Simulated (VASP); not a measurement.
# Si (Fd-3m) in VASP: a series of runs

Si is run at these levels: PBE; tasks: vibrations by perturbation theory, elastic constants.

Program: VASP 6.6.1. These are calculated values, not measurements. Logs are shortened: lines on timing, memory, paths and dates and some standing lists are left out, and cuts for length are marked.

## Step 1: The cell of the first run

It takes space group Fd-3m (No. 227, cubic). The conventional cell has a = 5.379 Å, b = 5.379 Å, c = 5.379 Å, α = 90.00°, β = 90.00°, γ = 90.00°. Si (site symmetry -43m) has 4 Si at 2.33 Å within 3.1 Å.

## Step 2: Vibrations by perturbation theory, PBE

Contents of INCAR:

```
ALGO = Normal
EDIFF = 1E-8
ENCUT = 520
GGA = PE
IBRION = 8
ISIF = 2
ISMEAR = 0
LASPH = T
LCHARG = T
LEPSILON = T
LREAL = F
LWAVE = F
NELM = 100
NSW = 1
PREC = Accurate
SIGMA = 0.01
```

Contents of KPOINTS:

```
k-points
0
Gamma
  12 12 12
```

Contents of POSCAR:

```
Si
1.0
    0.0000000000      2.6895096452      2.6895096452
    2.6895096452      0.0000000000      2.6895096452
    2.6895096452      2.6895096452      0.0000000000
Si
2
Direct
    0.5000000000      0.5000000000      0.5000000000
    0.7500000000      0.7500000000      0.7500000000
```

Potentials or basis: VASP PAW PBE potentials, release 64 (Si).

Run with:

```sh
$ cat potpaw_PBE.64/Si/POTCAR > POTCAR
$ mpirun -np 1 vasp_std > vasp.out
```

OUTCAR:

```text
EDIFF = 1E-8
   ENCUT = 520
   GGA = PE
   IBRION = 8
   ISIF = 2
   ISMEAR = 0
   LASPH = T
   LEPSILON = T
   LREAL = F
   NELM = 100
   NSW = 1
   PREC = Accurate

 ion  position               nearest neighbor table
   1  0.500  0.500  0.500-   2 2.33   2 2.33   2 2.33   2 2.33
   2  0.750  0.750  0.750-   1 2.33   1 2.33   1 2.33   1 2.33

  LATTYP: Found a face centered cubic cell.
 ALAT       =     5.3790192904

  Lattice vectors:

 A1 = (   0.0000000000,   2.6895096452,   2.6895096452)
 A2 = (   2.6895096452,   0.0000000000,   2.6895096452)
 A3 = (   2.6895096452,   2.6895096452,   0.0000000000)

Analysis of symmetry for initial positions (statically):
=====================================================================
 Subroutine PRICEL returns:
 Original cell was already a primitive cell.

 Routine SETGRP: Setting up the symmetry group for a
 face centered cubic supercell.

 Subroutine GETGRP returns: Found 48 space group operations
 (whereof 24 operations were pure point group operations)
 out of a pool of 48 trial point group operations.

The static configuration has the point symmetry T_d .
 The point group associated with its full space group is O_h .

Analysis of symmetry for dynamics (positions and initial velocities):
=====================================================================
 Subroutine PRICEL returns:
 Original cell was already a primitive cell.

 Routine SETGRP: Setting up the symmetry group for a
 face centered cubic supercell.

 Subroutine GETGRP returns: Found 48 space group operations
 (whereof 24 operations were pure point group operations)
 out of a pool of 48 trial point group operations.

The dynamic configuration has the point symmetry T_d .
 The point group associated with its full space group is O_h .

 Subroutine INISYM returns: Found 48 space group operations
 (whereof 24 operations are pure point group operations),
 and found     1 'primitive' translations

----------------------------------------------------------------------------------------

                                     Primitive cell

  volume of cell :      38.9089

  direct lattice vectors                    reciprocal lattice vectors
     0.000000000  2.689509645  2.689509645    -0.185907495  0.185907495  0.185907495
     2.689509645  0.000000000  2.689509645     0.185907495 -0.185907495  0.185907495
     2.689509645  2.689509645  0.000000000     0.185907495  0.185907495 -0.185907495

  length of vectors
     3.803541016  3.803541016  3.803541016     0.322001226  0.322001226  0.322001226

  position of ions in fractional coordinates (direct lattice)
     0.500000000  0.500000000  0.500000000
     0.750000000  0.750000000  0.750000000

  ion indices of the primitive-cell ions
   primitive index   ion index
                 1           1
                 2           2

----------------------------------------------------------------------------------------

 KPOINTS: k-points

Automatic generation of k-mesh.
 Grid dimensions read from file:
 generate k-points for:   12   12   12

 Generating k-lattice:

  Cartesian coordinates                     Fractional coordinates (reciprocal lattice)
    -0.015492291  0.015492291  0.015492291     0.083333333  0.000000000  0.000000000
[... 407 lines left out ...]
          -0.000000    13.570152     0.000000
           0.000000     0.000000    13.570152
 ------------------------------------------------------

 Free energy of the ion-electron system (eV)
  ---------------------------------------------------
  ---------------------------------------------------
  free energy    TOTEN  =        -1.37657580 eV

  energy without entropy =       -1.37657580

------------------------ aborting loop because EDIFF is reached ----------------------------------------

--------------------------------------- Ionic step        2  -------------------------------------------

------------------------ aborting loop because EDIFF is reached ----------------------------------------

--------------------------------------- Ionic step        3  -------------------------------------------

------------------------ aborting loop because EDIFF is reached ----------------------------------------

 PIEZOELECTRIC TENSOR FIELD DIRECTION 3  (e Angst)
 -----------------------------------------------------------------------------
     0.00097  0.00000  0.00000           (  0.00000  0.00000  0.00000)
     0.00000  0.00097  0.00000           (  0.00000  0.00000  0.00000)
     0.00000  0.00000 -0.00679           (  0.00000  0.00000  0.00000)

 PIEZOELECTRIC TENSOR FIELD DIRECTION 3  (C/m^2)
 -----------------------------------------------------------------------------
     0.00040  0.00000  0.00000
     0.00000  0.00040  0.00000
     0.00000  0.00000 -0.00280

--------------------------------------- Ionic step        4  -------------------------------------------

 Free energy of the ion-electron system (eV)
  ---------------------------------------------------
  ---------------------------------------------------
  free energy    TOTEN  =        -0.01752525 eV

  energy without entropy =       -0.01752525

------------------------ aborting loop because EDIFF is reached ----------------------------------------

 INTERNAL STRAIN TENSOR  FOR ION    1  DIRECTION 1   (eV/Angst):
 -----------------------------------------------------------------------------
    -0.00657  0.00000  0.00000
     0.00000  0.00404 10.93716
     0.00000 10.93716  0.00404

 MACROSCOPIC STATIC DIELECTRIC TENSOR (including local field effects in DFT)
 ------------------------------------------------------
          12.945953     0.000000    -0.000000
           0.000000    12.945953     0.000000
          -0.000000     0.000000    12.945953
 ------------------------------------------------------

 PIEZOELECTRIC TENSOR (including local field effects)  for field in x, y, z        (e  Angst)
          XX          YY          ZZ          XY          YZ          ZX
  --------------------------------------------------------------------------------
  x     0.00000     0.00000     0.00000     0.00000    -0.00000     0.00000
  y    -0.00000     0.00000    -0.00000     0.00000     0.00000    -0.00000
  z     0.00000     0.00000     0.00000    -0.00000     0.00000     0.00000

 PIEZOELECTRIC TENSOR (including local field effects)  for field in x, y, z        (C/m^2)
          XX          YY          ZZ          XY          YZ          ZX
  --------------------------------------------------------------------------------
  x     0.00000     0.00000     0.00000     0.00000    -0.00000     0.00000
  y    -0.00000     0.00000    -0.00000     0.00000     0.00000    -0.00000
  z     0.00000     0.00000     0.00000    -0.00000     0.00000     0.00000

 BORN EFFECTIVE CHARGES (including local field effects) (in |e|, cummulative output)
 ---------------------------------------------------------------------------------
 ion    1
    1    -0.00000    -0.00000     0.00000
    2    -0.00000    -0.00000     0.00000
    3     0.00000     0.00000    -0.00000
 ion    2
    1     0.00000     0.00000     0.00000
    2     0.00000     0.00000    -0.00000
    3    -0.00000    -0.00000     0.00000

 INTERNAL STRAIN TENSOR FOR ION    2 for displacements in x,y,z  (eV/Angst):
          X           Y           Z          XY          YZ          ZX
  --------------------------------------------------------------------------------
  x     0.00000    -0.00000    -0.00000     0.00000   -10.93716     0.00000
  y    -0.00000     0.00000    -0.00000     0.00000     0.00000   -10.93716
  z    -0.00000    -0.00000     0.00000   -10.93716     0.00000     0.00000

 SECOND DERIVATIVES (NOT SYMMETRIZED)
 ------------------------------------
               1X          1Y          1Z          2X          2Y          2Z
  1X   -14.377234    0.000000    0.000000   14.377234    0.000000    0.000000
  1Y     0.000000  -14.377234    0.000000    0.000000   14.377234    0.000000
  1Z     0.000000    0.000000  -14.377234    0.000000    0.000000   14.377234
  2X    14.377234    0.000000    0.000000  -14.377234    0.000000    0.000000
  2Y     0.000000   14.377234    0.000000    0.000000  -14.377234    0.000000
  2Z     0.000000    0.000000   14.377234    0.000000    0.000000  -14.377234

 Eigenvectors and eigenvalues of the dynamical matrix
 ----------------------------------------------------

   1 f  =   15.818532 THz    99.390767 2PiTHz  527.649426 cm-1    65.420162 meV
             X         Y         Z           dx          dy          dz
      2.689510  2.689510  2.689510     0.000000   -0.707107    0.000000
      4.034264  4.034264  4.034264     0.000000    0.707107    0.000000
[... 21 lines left out ...]
   6 f  =    0.000000 THz     0.000000 2PiTHz    0.000000 cm-1     0.000000 meV
             X         Y         Z           dx          dy          dz
      2.689510  2.689510  2.689510     0.000000    0.000000    0.707107
      4.034264  4.034264  4.034264     0.000000    0.000000    0.707107

--------------------------------------------------------------------------------------------------------

 MACROSCOPIC STATIC DIELECTRIC TENSOR IONIC CONTRIBUTION
 ------------------------------------------------------
           0.000000     0.000000    -0.000000
           0.000000     0.000000    -0.000000
          -0.000000    -0.000000     0.000000
 ------------------------------------------------------

 ELASTIC MODULI CONTR FROM IONIC RELAXATION (kBar)
 Direction    XX          YY          ZZ          XY          YZ          ZX
 --------------------------------------------------------------------------------
 XX          -0.0000     -0.0000     -0.0000     -0.0000      0.0000     -0.0000
 YY          -0.0000     -0.0000     -0.0000     -0.0000     -0.0000      0.0000
 ZZ          -0.0000     -0.0000     -0.0000      0.0000     -0.0000     -0.0000
 XY          -0.0000     -0.0000      0.0000   -342.6063      0.0000      0.0000
 YZ           0.0000     -0.0000     -0.0000      0.0000   -342.6063      0.0000
 ZX          -0.0000      0.0000     -0.0000      0.0000      0.0000   -342.6063
 --------------------------------------------------------------------------------

 PIEZOELECTRIC TENSOR IONIC CONTR  for field in x, y, z        (C/m^2)
          XX          YY          ZZ          XY          YZ          ZX
  --------------------------------------------------------------------------------
  x    -0.00000    -0.00000    -0.00000     0.00000    -0.00000    -0.00000
  y    -0.00000    -0.00000    -0.00000     0.00000    -0.00000    -0.00000
  z    -0.00000    -0.00000     0.00000    -0.00000     0.00000     0.00000
```

Run time: 2.8 min. Hardware: 1 thread of Intel Xeon 6975P-C (Granite Rapids), shared host; peak memory 0.31 GiB.

Results:

| Quantity | Value |
| --- | --- |
| Electronic dielectric tensor (diagonal) | 12.95 |
| Born charges (mean of the diagonal) | Si +0.00 e |
| Highest phonon frequency at Γ | 528 cm⁻¹ |

Phonon frequencies in cm⁻¹ (negative: imaginary):
```csv
q point,frequencies
"(0.000, 0.000, 0.000)",0 0 0 528 528 528
```

Electronic dielectric tensor:
```
12.95  0.00  0.00
 0.00 12.95  0.00
 0.00  0.00 12.95
```

Born effective charge tensors (e):
atom 1, Si
```
0.00 0.00 0.00
0.00 0.00 0.00
0.00 0.00 0.00
```
atom 2, Si
```
0.00 0.00 0.00
0.00 0.00 0.00
0.00 0.00 0.00
```

Caveat: the cell wasn't relaxed at this level first, which shifts response properties.

## Step 3: Elastic constants, PBE

This run uses another cell than the first one, of 17.22 Å³/atom, 0.885 times its volume.

Contents of INCAR:

```
PREC = Accurate
ENCUT = 600
EDIFF = 1E-8
ISMEAR = 0
SIGMA = 0.01
LREAL = False
LASPH = True
NELM = 80
ALGO = Normal
ISIF = 3
LWAVE = False
LCHARG = True
GGA = PE
NBANDS = 11
IBRION = 6
NFREE = 2
POTIM = 0.015
NSW = 1
```

Contents of KPOINTS:

```
Automatic mesh
0
Gamma
  12 12 12
```

Contents of POSCAR:

```
Si
1.0
    0.0000000000      2.5821775002      2.5821775002
    2.5821775002      0.0000000000      2.5821775002
    2.5821775002      2.5821775002      0.0000000000
Si
2
Direct
    0.5000000000      0.5000000000      0.5000000000
    0.7500000000      0.7500000000      0.7500000000
```

Potentials or basis: VASP PAW PBE potentials, release 64 (Si).

Run with:

```sh
$ cat potpaw_PBE.64/Si/POTCAR > POTCAR
$ mpirun -np 1 vasp_std > vasp.out
```

Wall time 8.8 min (1 thread of Intel Xeon 6975P-C (Granite Rapids), shared host); peak memory 0.43 GiB.

Results (log left out):

| Property | Result |
| --- | --- |
| Elastic constants C11, C12, C44 | 232, 142, 77 GPa |
| Voigt bulk modulus | 172 GPa |
| Highest phonon frequency at Γ | 595 cm⁻¹ |

Phonon frequencies in cm⁻¹ (negative: imaginary):
| q point | frequencies |
| --- | --- |
| (0.000, 0.000, 0.000) | 0 0 0 595 595 595 |

Elastic tensor in Voigt notation (GPa, in the Cartesian axes of the cell as first typed):
```
232 142 142   0   0   0
142 232 142   0   0   0
142 142 232   0   0   0
  0   0   0  77   0   0
  0   0   0   0  77   0
  0   0   0   0   0  77
```

Clamped-ion elastic tensor (GPa):
```
232 142 142   0   0   0
142 232 142   0   0   0
142 142 232   0   0   0
  0   0   0 158   0   0
  0   0   0   0 158   0
  0   0   0   0   0 158
```

Pressure term: the cell is under a pressure of 21.9 GPa, the mean of the first three numbers on OUTCAR's first "in kB" line. By the convention of its IBRION = 6 tables, VASP leaves the pressure out of the nine constants of the upper-left block (C11, C12, …, C33). The slopes of stress against strain, which give the moduli and decide stability, include it. So 21.9 GPa was added to those nine, and the others, such as C44, are unchanged. That makes C11 232 GPa in place of 210, and the Voigt bulk modulus 172 GPa in place of 150.

Caveat: the cell is under stress, which shifts elastic constants.

(Continued in part 2 of 3.)
